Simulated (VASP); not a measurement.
Wanted: the native input for a VASP 6.6.1 run.

```
Task                   : single point
Functional             : PBE
Potentials or basis    : VASP PAW PBE potentials, release 64 (Ru_pv)
Cutoff                 : 520 eV
k mesh                 : 15 × 15 × 10
Occupations            : gaussian, width 0.1 eV
Spin                   : no spin polarisation
Dipole correction      : no
Further INCAR settings : ALGO = Fast; EDIFF = 1e-06; NBANDS = 36
```

The structure of Ru lies in POSCAR:

```
Ru
1.0
    4.1475811719      0.0000000000      0.0000000000
   -2.0737905860      3.5919106591      0.0000000000
    0.0000000000      0.0000000000      4.7625621115
Ru
4
Direct
    0.0000000000      0.0000000000      0.2500000000
    0.0000000000      0.0000000000      0.7500000000
    0.3333333333      0.6666666667      0.7500000000
    0.6666666667      0.3333333333      0.2500000000
```

The input as run:

INCAR

```
PREC = Accurate
ENCUT = 520
EDIFF = 1E-6
ISMEAR = 0
SIGMA = 0.1
LREAL = False
LASPH = True
NELM = 100
ALGO = Fast
ISIF = 2
LWAVE = False
LCHARG = False
GGA = PE
NBANDS = 36
```

KPOINTS

```
regular mesh
0
Gamma
  15 15 10
```

Potentials or basis: VASP PAW PBE potentials, release 64 (Ru_pv).

Run with:

```sh
$ cat potpaw_PBE.64/Ru_pv/POTCAR > POTCAR
$ mpirun -np 1 vasp_std > vasp.out
```

Results of the run:

The pressure is 0.3 GPa and the band gap on the k mesh is zero (bands 28 and 29 overlap by 1.44 eV).

It took 6.2 min on 1 thread of Intel(R) Xeon(R) 6975P-C (Granite Rapids) (shared host), peak memory 0.4 GiB.
